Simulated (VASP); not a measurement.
# Ti9S in VASP: single point with PBE

Aim: the single point of Ti9S with PBE.

Program: VASP 6.6.1. These are calculated values, not measurements. Logs are shortened: lines on timing, memory, paths and dates and some standing lists are left out, and cuts for length are marked.

### 1 The cell of the first run

The cell holds a slab with vacuum, 10 atoms: a = 2.832 Å, b = 7.932 Å, c = 19.927 Å, α = 90.00°, β = 90.00°, γ = 90.00°.

### 2 Single point, PBE

INCAR reads:

```
SYSTEM = Ti9S
PREC     = Accurate       ! precision mode
ENCUT    = 520            ! plane-wave cutoff, eV
EDIFF    = 1E-6           ! SCF threshold, eV
ISMEAR   = 0              ! smearing method
SIGMA    = 0.1            ! smearing width, eV
LREAL    = .False.        ! projectors in reciprocal space
LASPH    = .True.         ! aspherical terms in the spheres
NELM     = 60             ! most SCF steps
ALGO     = Normal         ! electronic algorithm
ISIF     = 2              ! what is computed and relaxed
LWAVE    = .False.        ! write WAVECAR
LCHARG   = .False.        ! write CHGCAR
LDIPOL   = .True.       
IDIPOL   = 3            
DIPOL    = 0.5 0.5 0.331
GGA      = PE             ! functional
NBANDS   = 68             ! bands
```

KPOINTS reads:

```
Automatic mesh
0
Gamma
  9 4 1
  0 0 0
```

POSCAR reads:

```
Ti9S
1.0
    2.8319727881      0.0000000000      0.0000000000
    0.0000000000      7.9316622551      0.0000000000
    0.0000000000      0.0000000000     19.9268841162
Ti S
9 1
Direct
    0.0000000000      0.5000000000      0.2007338416
    0.5000000000      0.1666666667      0.2007338416
    0.5000000000      0.8333333333      0.2007338416
    0.0000000000      0.0000000000      0.3122110455
    0.5000000000      0.6684928875      0.3108725352
    0.5000000000      0.3315071125      0.3108725352
    0.0000000000      0.5000000000      0.4177589340
    0.5000000000      0.1666364294      0.4228902054
    0.5000000000      0.8333635706      0.4228902054
    0.5000000000      0.4999697627      0.5106644796
```

Potentials or basis: VASP PAW PBE potentials, release 64 (Ti_sv, S).

Launch:

```sh
> cat potpaw_PBE.64/Ti_sv/POTCAR potpaw_PBE.64/S/POTCAR > POTCAR
> mpirun -np 1 vasp_std > vasp.out
```

OUTCAR:

```text
SYSTEM = Ti9S
   PREC = Accurate
   ENCUT = 520
   EDIFF = 1E-6
   ISMEAR = 0
   LREAL = .False.
   LASPH = .True.
   NELM = 60
   ISIF = 2
   GGA = PE

 ion  position               nearest neighbor table
   1  0.000  0.500  0.201-
   2  0.500  0.167  0.201-   6 2.55   3 2.64
   3  0.500  0.833  0.201-   5 2.55   2 2.64
   4  0.000  0.000  0.312-
   5  0.500  0.668  0.311-   3 2.55   9 2.59   6 2.67   7 2.89   7 2.89
   6  0.500  0.332  0.311-   2 2.55   8 2.59   5 2.67   7 2.89   7 2.89
   7  0.000  0.500  0.418-  10 2.33  10 2.33   5 2.89   5 2.89   6 2.89   6 2.89
   8  0.500  0.167  0.423-   6 2.59   9 2.64
   9  0.500  0.833  0.423-   5 2.59   8 2.64
  10  0.500  0.500  0.511-   7 2.33   7 2.33

  LATTYP: Found a simple orthorhombic cell.
 ALAT       =     2.8319727881
 B/A-ratio  =     2.8007551091
 C/A-ratio  =     7.0363967479

  Lattice vectors:

 A1 = (   2.8319727881,   0.0000000000,   0.0000000000)
 A2 = (   0.0000000000,   7.9316622551,   0.0000000000)
 A3 = (   0.0000000000,   0.0000000000,  19.9268841162)

Analysis of symmetry for initial positions (statically):
=====================================================================
 Subroutine PRICEL returns:
 Original cell was already a primitive cell.

 Routine SETGRP: Setting up the symmetry group for a
 simple orthorhombic supercell.

 Subroutine GETGRP returns: Found  2 space group operations
 (whereof  2 operations were pure point group operations)
 out of a pool of  8 trial point group operations.

The static configuration has the point symmetry C_1h.

Analysis of symmetry for dynamics (positions and initial velocities):
=====================================================================
 Subroutine PRICEL returns:
 Original cell was already a primitive cell.

 Routine SETGRP: Setting up the symmetry group for a
 simple orthorhombic supercell.

 Subroutine GETGRP returns: Found  2 space group operations
 (whereof  2 operations were pure point group operations)
 out of a pool of  8 trial point group operations.

The dynamic configuration has the point symmetry C_1h.

 Subroutine INISYM returns: Found  2 space group operations
 (whereof  2 operations are pure point group operations),
 and found     1 'primitive' translations

[... 111 lines left out ...]
   NELECT =     114.0000    total number of electrons
   NUPDOWN=      -1.0000    fix difference up-down
   EMIN   =  10.00;   EMAX   =-10.00  energy-range for DOS
   EFERMI =   0.00;   METHOD = LEGACY
   ISMEAR =     0;   SIGMA  =   0.10  broadening in eV -4-tet -1-fermi 0-gaus
   EFERMI_NEDOS =   21; number of points for ismear=-14 and -15
   IALGO  =     38    algorithm
   IMIX   =      4    mixing-type and parameters
     AMIX     =   0.40;   BMIX     =  1.00
     AMIX_MAG =   1.60;   BMIX_MAG =  1.00
  volume/ion in A,a.u.               =      44.76       302.06
  Fermi-wavevector in a.u.,A,eV,Ry     =   1.037717  1.961001 14.651520  1.076856
  Thomas-Fermi vector in A             =   2.172168
   LORBIT       =      0    0 simple, 1 ext, 2 COOP (PROOUT), +10 PAW based schemes
   GGA     = PE    functional components
   LHFCALC =     F    Hartree Fock is set to
   AEXX    =    0.0000 exact exchange contribution
   IVDW    =     0    specifies the selected vdW correction
   LEPSILON=     F    determine dielectric tensor
   LRPA    =     F    only Hartree local field effects (RPA)
 non-spin polarized calculation
 Gauss-broadening in eV      SIGMA  =   0.10
  energy-cutoff  :      520.00
  volume of cell :      447.60
 maximum number of plane-waves:     12087
 NGX is ok and might be reduce to    24

 dipolmoment           0.000000      0.000000     -0.046190 electrons x Angstroem

 number of electron     113.9999965 magnetization

 dipolmoment           0.000000      0.000000      0.068666 electrons x Angstroem

 Free energy of the ion-electron system (eV)
  ---------------------------------------------------
  ext. energy  EPLUGINS =         0.00000000
  ---------------------------------------------------
  free energy    TOTEN  =       -71.13987552 eV

  energy without entropy =      -71.05517037  energy(sigma->0) =      -71.09752295

 E-fermi :   0.3846     XC(G=0):  -5.2828

 val. band max:        0.3721944333   @ k =   0.1111   0.0000   0.0000
 cond. band min:       0.3848172499   @ k =   0.0000   0.0000   0.0000
 fundamental gap:      0.0126228166
 Fermi energy:         0.3845774041

 k-point     1 :       0.0000    0.0000    0.0000
  band No.  band energies     occupation
      1     -56.6113      2.00000
      2     -56.3669      2.00000
      3     -56.3106      2.00000
      4     -56.2983      2.00000
      5     -56.2506      2.00000
      6     -56.2499      2.00000
[... 1054 lines left out ...]
     67       1.6492      0.00000
     68       1.7512      0.00000

------------------------ aborting loop because EDIFF is reached ----------------------------------------

 vacuum level on the upper side and lower side of the slab       (xc-potential included)         0.150        -0.398

  FORCE on cell =-STRESS in cart. coord.  units (eV):
  Direction    XX          YY          ZZ          XY          YZ          ZX
  --------------------------------------------------------------------------------------
  -------------------------------------------------------------------------------------
  Total        1.0590764     -2.5308135      0.1532916      0.0000000     -0.0003948      0.0000000
  in kB        3.7909248     -9.0589536      0.5487015      0.0000000     -0.0014133      0.0000000
  external PRESSURE =      -1.5731091 kB  Pullay stress =       0.0000000 kB

 VOLUME and BASIS-vectors are now :
 -----------------------------------------------------------------------------
  energy-cutoff  :      520.00
  volume of cell :      447.60
      direct lattice vectors                 reciprocal lattice vectors
     2.831972788  0.000000000  0.000000000     0.353110738  0.000000000  0.000000000
     0.000000000  7.931662255  0.000000000     0.000000000  0.126076977  0.000000000
     0.000000000  0.000000000 19.926884116     0.000000000  0.000000000  0.050183460

 POSITION                                       TOTAL-FORCE (eV/Angst)
 -----------------------------------------------------------------------------------
      0.00000      3.96583      4.00000         0.000000      0.000046      0.308292
      1.41599      1.32194      4.00000         0.000000      0.021793     -0.046256
      1.41599      6.60972      4.00000         0.000000     -0.021847     -0.046279
      0.00000      0.00000      6.22139         0.000000     -0.000068      0.068214
      1.41599      5.30226      6.19472         0.000000      0.193611     -0.299145
      1.41599      2.62940      6.19472         0.000000     -0.193622     -0.299248
      0.00000      3.96583      8.32463         0.000000      0.000140      0.276089
      1.41599      1.32170      8.42688         0.000000      0.474760      0.015979
      1.41599      6.60996      8.42688         0.000000     -0.474504      0.015725
      1.41599      3.96559     10.17595         0.000000     -0.000308      0.006629
 -----------------------------------------------------------------------------------
    total drift:                                0.000000     -0.000013      0.001605

  FREE ENERGIE OF THE ION-ELECTRON SYSTEM (eV)
  ---------------------------------------------------
  free  energy   TOTEN  =       -71.1398755177 eV

  energy  without entropy=      -71.0551703744  energy(sigma->0) =      -71.09752295

 vacuum level on the upper side and lower side of the slab         5.255         4.672
```

OSZICAR:

```text
N       E                     dE             d eps       ncg     rms          rms(c)
DAV:   1     0.145648452929E+04    0.14565E+04   -0.61412E+04  2400   0.169E+03
DAV:   2     0.133678358760E+03   -0.13228E+04   -0.12992E+04  2104   0.540E+02
DAV:   3    -0.433561099812E+02   -0.17703E+03   -0.17157E+03  3428   0.172E+02
[... 27 lines left out ...]
DAV:  31    -0.711398550476E+02   -0.24438E-04   -0.12722E-06  1384   0.561E-03    0.290E-03
DAV:  32    -0.711398691560E+02   -0.14108E-04   -0.74973E-07  1376   0.536E-03    0.144E-03
DAV:  33    -0.711398726227E+02   -0.34667E-05   -0.23595E-07  1196   0.231E-03    0.974E-04
DAV:  34    -0.711398752252E+02   -0.26025E-05   -0.29059E-07  1260   0.189E-03    0.404E-04
DAV:  35    -0.711398755177E+02   -0.29255E-06   -0.86212E-08  1188   0.132E-03
   1 F= -.71139876E+02 E0= -.71097523E+02  d E =-.847051E-01
```

stdout:

```text
POSCAR found type information on POSCAR TiS
 POSCAR found :  2 types and      10 ions
 scaLAPACK will be used
 LDA part: xc-table for (Slater+PW92), standard interpolation
 POSCAR, INCAR and KPOINTS ok, starting setup
 FFT: planning ... GRIDC
 FFT: planning ... GRID_SOFT
 FFT: planning ... GRID
 WAVECAR not read
 entering main loop
```

Wall time 41 min (1 thread of AMD EPYC 7R13, shared host); peak memory 0.67 GiB.

Results:

| Quantity | Value |
| --- | --- |
| Free energy | -71.1399 eV |
| Largest force | 0.475 eV/Å |
| Band gap on the k mesh | zero (bands 57 and 58 overlap by 0.29 eV) |

Forces on the atoms (eV/Å):
```
Ti   0.000  0.000  0.308
Ti   0.000  0.022 -0.046
Ti   0.000 -0.022 -0.046
Ti   0.000  0.000  0.068
Ti   0.000  0.194 -0.299
Ti   0.000 -0.194 -0.299
Ti   0.000  0.000  0.276
Ti   0.000  0.475  0.016
Ti   0.000 -0.475  0.016
S    0.000  0.000  0.007
```
